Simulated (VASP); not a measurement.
# SrSiH (P4/nmm) in VASP: single point with PBE

Aim: the single point of SrSiH with PBE.

Program: VASP 6.6.1. These are calculated values, not measurements. Logs are shortened: lines on timing, memory, paths and dates and some standing lists are left out, and cuts for length are marked.

## 1. The cell of the first run

It takes space group P4/nmm (No. 129, tetragonal). The conventional cell has a = 3.872 Å, b = 3.872 Å, c = 6.573 Å, α = 90.00°, β = 90.00°, γ = 90.00°. Within 3.1 Å of Sr (site symmetry 4mm) lie 4 H at 2.34 Å and 5 Si at 2.89 to 3.03 Å. Within 3.1 Å of H (site symmetry -4m2) lie 4 Sr at 2.34 Å and 4 H at 2.74 Å and 4 Si at 2.96 Å. Within 3.9 Å of Si (site symmetry 4mm) lie 6 Sr at 2.89 to 3.54 Å and 4 H at 2.96 Å and 8 Si at 3.45 to 3.87 Å.

## 2. Single point, PBE

POSCAR

```
SrSiH
1.0
    3.8716510000      0.0000000000      0.0000000000
    0.0000000000      3.8716510000      0.0000000000
    0.0000000000      0.0000000000      6.5733080000
Sr H Si
2 2 2
Direct
    0.0000000000      0.5000000000      0.1990000000
    0.5000000000      0.0000000000      0.8010000000
    0.0000000000      0.0000000000      0.0000000000
    0.5000000000      0.5000000000      0.0000000000
    0.0000000000      0.5000000000      0.6600000000
    0.5000000000      0.0000000000      0.3400000000
```

INCAR.step1

```
  PREC = Accurate
  ENCUT = 400
  EDIFF = 1E-6
  ISMEAR = 0
  SIGMA = 0.0221
  LREAL = False
  LASPH = True
  NELM = 120
  ALGO = Normal
  ISIF = 2
  LWAVE = False
  LCHARG = True
  GGA = PE
  NBANDS = 24
  GGA_COMPAT = False
  NEDOS = 2001
  LORBIT = 11
```

KPOINTS.step1

```
Automatic mesh
0
Gamma
  7 7 4
```

INCAR.step2

```
  PREC = Accurate
  ENCUT = 400
  EDIFF = 1E-6
  ISMEAR = -5
  SIGMA = 0.0221
  LREAL = False
  LASPH = True
  NELM = 120
  ALGO = Normal
  ISIF = 2
  LWAVE = False
  LCHARG = False
  GGA = PE
  LORBIT = 11
  NEDOS = 1001
  ICHARG = 11
  GGA_COMPAT = False
```

KPOINTS.step2

```
Automatic mesh
0
Gamma
  11 11 6
```

Potentials or basis: VASP PAW PBE potentials, release 64 (Sr_sv, H, Si).

On the command line:

```sh
> cat potpaw_PBE.64/Sr_sv/POTCAR potpaw_PBE.64/H/POTCAR potpaw_PBE.64/Si/POTCAR > POTCAR
> cp INCAR.step1 INCAR
> cp KPOINTS.step1 KPOINTS
> mpirun -np 1 vasp_std > vasp.out
> cp INCAR.step2 INCAR
> cp KPOINTS.step2 KPOINTS
> mpirun -np 1 vasp_std > vasp.out
```

OUTCAR:

```text
PREC = Accurate
   ENCUT = 400
   EDIFF = 1E-6
   ISMEAR = -5
   LREAL = False
   LASPH = True
   NELM = 120
   ISIF = 2
   GGA = PE
   LORBIT = 11
   ICHARG = 11

 ion  position               nearest neighbor table
   1  0.000  0.500  0.199-   3 2.34   4 2.34   3 2.34   4 2.34   6 2.89   6 2.89   6 2.89   6 2.89
                             5 3.03   5 3.54   2 3.79   2 3.79   2 3.79   2 3.79   2 4.81   2 4.81
   2  0.500  0.000  0.801-   3 2.34   4 2.34   4 2.34   3 2.34   5 2.89   5 2.89   5 2.89   5 2.89
                             6 3.03   6 3.54   1 3.79   1 3.79   1 3.79   1 3.79   1 4.81   1 4.81
   3  0.000  0.000  0.000-   1 2.34   2 2.34   1 2.34   2 2.34
   4  0.500  0.500  0.000-   1 2.34   2 2.34   2 2.34   1 2.34
   5  0.000  0.500  0.660-   2 2.89   2 2.89   2 2.89   2 2.89   1 3.03   1 3.54
   6  0.500  0.000  0.340-   1 2.89   1 2.89   1 2.89   1 2.89   2 3.03   2 3.54

  LATTYP: Found a simple tetragonal cell.
 ALAT       =     3.8716510000
 C/A-ratio  =     1.6978048900

  Lattice vectors:

 A1 = (   3.8716510000,   0.0000000000,   0.0000000000)
 A2 = (   0.0000000000,   3.8716510000,   0.0000000000)
 A3 = (   0.0000000000,   0.0000000000,   6.5733080000)

Analysis of symmetry for initial positions (statically):
=====================================================================
 Subroutine PRICEL returns:
 Original cell was already a primitive cell.

 Routine SETGRP: Setting up the symmetry group for a
 simple tetragonal supercell.

 Subroutine GETGRP returns: Found 16 space group operations
 (whereof  8 operations were pure point group operations)
 out of a pool of 16 trial point group operations.

The static configuration has the point symmetry D_2d.
 The point group associated with its full space group is D_4h.

Analysis of symmetry for dynamics (positions and initial velocities):
=====================================================================
 Subroutine PRICEL returns:
 Original cell was already a primitive cell.

 Routine SETGRP: Setting up the symmetry group for a
 simple tetragonal supercell.

 Subroutine GETGRP returns: Found 16 space group operations
 (whereof  8 operations were pure point group operations)
 out of a pool of 16 trial point group operations.

The dynamic configuration has the point symmetry D_2d.
 The point group associated with its full space group is D_4h.

 Subroutine INISYM returns: Found 16 space group operations
 (whereof  8 operations are pure point group operations),
 and found     1 'primitive' translations

----------------------------------------------------------------------------------------

                                     Primitive cell

  volume of cell :      98.5318

  direct lattice vectors                    reciprocal lattice vectors
     3.871651000  0.000000000  0.000000000     0.258287743  0.000000000  0.000000000
     0.000000000  3.871651000  0.000000000     0.000000000  0.258287743  0.000000000
     0.000000000  0.000000000  6.573308000     0.000000000  0.000000000  0.152130404

  length of vectors
     3.871651000  3.871651000  6.573308000     0.258287743  0.258287743  0.152130404

  position of ions in fractional coordinates (direct lattice)
     0.000000000  0.500000000  0.199000000
     0.500000000  0.000000000  0.801000000
     0.000000000  0.000000000  0.000000000
     0.500000000  0.500000000  0.000000000
     0.000000000  0.500000000  0.660000000
     0.500000000  0.000000000  0.340000000

  ion indices of the primitive-cell ions
   primitive index   ion index
                 1           1
                 2           2
                 3           3
                 4           4
                 5           5
                 6           6

----------------------------------------------------------------------------------------

 KPOINTS: Automatic mesh

Automatic generation of k-mesh.
 Grid dimensions read from file:
 generate k-points for:   11   11    6

 Generating k-lattice:

  Cartesian coordinates                     Fractional coordinates (reciprocal lattice)
     0.023480704  0.000000000  0.000000000     0.090909091  0.000000000  0.000000000
     0.000000000  0.023480704  0.000000000     0.000000000  0.090909091  0.000000000
     0.000000000  0.000000000  0.025355067     0.000000000  0.000000000  0.166666667

  Length of vectors
     0.023480704  0.023480704  0.025355067

  Shift w.r.t. Gamma in fractional coordinates (k-lattice)
     0.000000000  0.000000000  0.000000000

 TETIRR: Found   1083 inequivalent tetrahedra from     4356

 Subroutine IBZKPT returns following result:
 ===========================================

 Found     84 irreducible k-points:

 Following reciprocal coordinates:
            Coordinates               Weight
  0.000000  0.000000  0.000000      1.000000
  0.090909  0.000000  0.000000      4.000000
  0.181818  0.000000  0.000000      4.000000
  0.272727  0.000000  0.000000      4.000000
  0.363636  0.000000  0.000000      4.000000
  0.454545  0.000000  0.000000      4.000000
[... 16 lines left out ...]
  0.090909  0.000000  0.166667      8.000000
  0.181818  0.000000  0.166667      8.000000
 [... further k-points ...]
   k-points           NKPTS =     84   k-points in BZ     NKDIM =     84   number of bands    NBANDS=     19
   number of dos      NEDOS =   1001   number of ions     NIONS =      6
   total plane-waves  NPLWV =  37632
   dimension x,y,z NGX =    28 NGY =   28 NGZ =   48
   dimension x,y,z NGXF=    56 NGYF=   56 NGZF=   96
   ions per type =               2   2   2
   NGX,Y,Z   is equivalent  to a cutoff of  12.02, 12.02, 12.14 a.u.
   NGXF,Y,Z  is equivalent  to a cutoff of  24.05, 24.05, 24.28 a.u.
 SYSTEM =  unknown system
   PREC   = accura    normal or accurate (medium, high low for compatibility)
   ISTART =      0    job   : 0-new  1-cont  2-samecut
   ICHARG =     11    charge: 1-file 2-atom 10-const
   ISPIN  =      1    spin polarized calculation?
   LNONCOLLINEAR =      F non collinear calculations
   LSORBIT =      F    spin-orbit coupling
   LASPH  =      T    aspherical Exc in radial PAW
   ENCUT  =  400.0 eV  29.40 Ry    5.42 a.u.   6.31  6.31 10.72*2*pi/ulx,y,z
   NELM   =    120;   NELMIN=  2; NELMDL=  0     # of ELM steps
   EDIFF  = 0.1E-05   stopping-criterion for ELM
   LREAL  =      F    real-space projection
   EDIFFG = 0.1E-04   stopping-criterion for IOM
   NSW    =      0    number of steps for IOM
   IBRION =     -1    ionic relax: 0-MD 1-quasi-New 2-CG
   NFREE  =      0    steps in history (QN), initial steepest desc. (CG)
   ISIF   =      2    stress and relaxation
   ISYM   =      2    0-nonsym 1-usesym 2-fastsym
   POTIM  = 0.5000    time-step for ionic-motion
   TEBEG  =    0.0;   TEEND  =   0.0 temperature during run
   PSTRESS=    0.0 pullay stress
   NELECT =      30.0000    total number of electrons
   NUPDOWN=      -1.0000    fix difference up-down
   EMIN   =  10.00;   EMAX   =-10.00  energy-range for DOS
   EFERMI =   0.00;   METHOD = LEGACY
   ISMEAR =    -5;   SIGMA  =   0.02  broadening in eV -4-tet -1-fermi 0-gaus
   EFERMI_NEDOS =   21; number of points for ismear=-14 and -15
   IALGO  =     38    algorithm
   IMIX   =      4    mixing-type and parameters
     AMIX     =   0.40;   BMIX     =  1.00
     AMIX_MAG =   1.60;   BMIX_MAG =  1.00
  volume/ion in A,a.u.               =      16.42       110.82
  Fermi-wavevector in a.u.,A,eV,Ry     =   1.101344  2.081239 16.503314  1.212959
  Thomas-Fermi vector in A             =   2.237770
   LORBIT       =     11    0 simple, 1 ext, 2 COOP (PROOUT), +10 PAW based schemes
   GGA     = PE    functional components
   LHFCALC =     F    Hartree Fock is set to
   AEXX    =    0.0000 exact exchange contribution
   IVDW    =     0    specifies the selected vdW correction
   LEPSILON=     F    determine dielectric tensor
   LRPA    =     F    only Hartree local field effects (RPA)
 non-spin polarized calculation
 Fermi weights with tetrahedron method with Bloechl corrections
  energy-cutoff  :      400.00
  volume of cell :       98.53
 maximum number of plane-waves:      1808
 NGX is ok and might be reduce to    28

 number of electron      29.9999998 magnetization

 Free energy of the ion-electron system (eV)
  ---------------------------------------------------
  ext. energy  EPLUGINS =         0.00000000
  ---------------------------------------------------
  free energy    TOTEN  =       -18.35030493 eV

  energy without entropy =      -18.35030493  energy(sigma->0) =      -18.35030493

 E-fermi :   4.3422     XC(G=0):  -9.9520

 val. band max:        4.5006320601   @ k =   0.0000   0.0000   0.0000
 cond. band min:       4.3208020721   @ k =   0.1818   0.0000   0.5000
 fundamental gap:     -0.1798299880
 Fermi energy:         4.3421782323

 k-point     1 :       0.0000    0.0000    0.0000
  band No.  band energies     occupation
      1     -29.6445      2.00000
      2     -29.5837      2.00000
      3     -12.1565      2.00000
      4     -11.7959      2.00000
      5     -11.7959      2.00000
      6     -11.6553      2.00000
[... 11 lines left out ...]
     18       6.5818      0.00000
     19       6.5818      0.00000

 k-point     2 :       0.0909    0.0000    0.0000
  band No.  band energies     occupation
      1     -29.6413      2.00000
      2     -29.5829      2.00000
      3     -12.1443      2.00000
      4     -11.8471      2.00000
      5     -11.7889      2.00000
      6     -11.6863      2.00000
[... 11 lines left out ...]
     18       6.3036      0.00000
     19       7.1631      0.00000

 k-point     3 :       0.1818    0.0000    0.0000
  band No.  band energies     occupation
      1     -29.6324      2.00000
      2     -29.5812      2.00000
      3     -12.1155      2.00000
      4     -11.9631      2.00000
      5     -11.7959      2.00000
      6     -11.7693      2.00000
[... 11 lines left out ...]
     18       6.2943      0.00000
     19       7.2602      0.00000

 k-point     4 :       0.2727    0.0000    0.0000
  band No.  band energies     occupation
      1     -29.6198      2.00000
      2     -29.5799      2.00000
      3     -12.1114      2.00000
      4     -12.0969      2.00000
      5     -11.8907      2.00000
      6     -11.7410      2.00000
[... 11 lines left out ...]
     18       6.4809      0.00000
     19       7.2374      0.00000

 k-point     5 :       0.3636    0.0000    0.0000
  band No.  band energies     occupation
      1     -29.6062      2.00000
      2     -29.5808      2.00000
      3     -12.2085      2.00000
      4     -12.1857      2.00000
      5     -11.8781      2.00000
      6     -11.7095      2.00000
[... 11 lines left out ...]
     18       6.5057      0.00000
     19       7.5269      0.00000
[... 334 lines left out ...]
      2     -29.5659      2.00000
      3     -12.2545      2.00000
      4     -12.2519      2.00000
      5     -11.9358      2.00000
      6     -11.9245      2.00000
[... 11 lines left out ...]
     18       4.7709      0.00000
     19       8.7111      0.00000

 k-point    22 :       0.0000    0.0000    0.1667
  band No.  band energies     occupation
      1     -29.6436      2.00000
      2     -29.5846      2.00000
      3     -12.1349      2.00000
      4     -11.7926      2.00000
      5     -11.7926      2.00000
      6     -11.6855      2.00000
[... 11 lines left out ...]
     18       6.6357      0.00000
     19       6.6357      0.00000

 k-point    23 :       0.0909    0.0000    0.1667
  band No.  band energies     occupation
      1     -29.6404      2.00000
      2     -29.5838      2.00000
      3     -12.1256      2.00000
      4     -11.8479      2.00000
      5     -11.7857      2.00000
      6     -11.6999      2.00000
[... 11 lines left out ...]
     18       6.6532      0.00000
     19       6.9199      0.00000

 k-point    24 :       0.1818    0.0000    0.1667
  band No.  band energies     occupation
      1     -29.6317      2.00000
      2     -29.5819      2.00000
      3     -12.1086      2.00000
      4     -11.9650      2.00000
      5     -11.7963      2.00000
      6     -11.7665      2.00000
[... 11 lines left out ...]
     18       6.8301      0.00000
     19       7.3913      0.00000

 [... further k-points ...]

------------------------ aborting loop because EDIFF is reached ----------------------------------------

  FORCE on cell =-STRESS in cart. coord.  units (eV):
  Direction    XX          YY          ZZ          XY          YZ          ZX
  --------------------------------------------------------------------------------------
  -------------------------------------------------------------------------------------
  Total       12.0510049     12.0510049      1.9334214      0.0000000      0.0000000      0.0000000
  in kB      195.9555006    195.9555006     31.4384206      0.0000000      0.0000000      0.0000000
  external PRESSURE =     141.1164739 kB  Pullay stress =       0.0000000 kB

 VOLUME and BASIS-vectors are now :
 -----------------------------------------------------------------------------
  energy-cutoff  :      400.00
  volume of cell :       98.53
      direct lattice vectors                 reciprocal lattice vectors
     3.871651000  0.000000000  0.000000000     0.258287743  0.000000000  0.000000000
     0.000000000  3.871651000  0.000000000     0.000000000  0.258287743  0.000000000
     0.000000000  0.000000000  6.573308000     0.000000000  0.000000000  0.152130404

 POSITION                                       TOTAL-FORCE (eV/Angst)
 -----------------------------------------------------------------------------------
      0.00000      1.93583      1.30809         0.000000      0.000000     -0.718404
      1.93583      0.00000      5.26522        -0.000000     -0.000000      0.718404
      0.00000      0.00000      0.00000        -0.000000     -0.000000     -0.000000
      1.93583      1.93583      0.00000         0.000000     -0.000000     -0.000000
      0.00000      1.93583      4.33838         0.000000     -0.000000     -1.722515
      1.93583      0.00000      2.23492        -0.000000     -0.000000      1.722515
 -----------------------------------------------------------------------------------
    total drift:                               -0.000000      0.000000      0.000000

  FREE ENERGIE OF THE ION-ELECTRON SYSTEM (eV)
  ---------------------------------------------------
  free  energy   TOTEN  =       -18.3503049309 eV

  energy  without entropy=      -18.3503049309  energy(sigma->0) =      -18.35030493

 total charge

# of ion       s       p       d       tot
------------------------------------------
    1        2.037   5.797   0.386   8.220
    2        2.037   5.797   0.386   8.220
    3        0.534   0.004   0.000   0.538
    4        0.534   0.004   0.000   0.538
    5        0.895   0.727   0.000   1.622
    6        0.895   0.727   0.000   1.622
--------------------------------------------------
tot          6.930  13.056   0.772  20.758
```

It used 130 s of CPU time on 1 thread of Intel Xeon 8481C, with other jobs on the host.

What came out:

```yaml
Valence_electrons_inside_the_program's_atomic_spheres: Sr 8.22; H 0.54; Si 1.62
```

Levels at points of the mesh, in eV from the Fermi level:
```csv
k point,band 11,band 12,band 13,band 14,band 15,band 16,band 17,band 18,band 19
"(0.00, 0.00, 0.00)",-4.01,-2.68,0.16,0.16,0.37,1.38,2.04,2.24,2.24
"(0.00, 0.00, 0.50)",-2.92,-2.62,-2.45,0.08,0.08,1.21,2.44,2.44,3.01
```
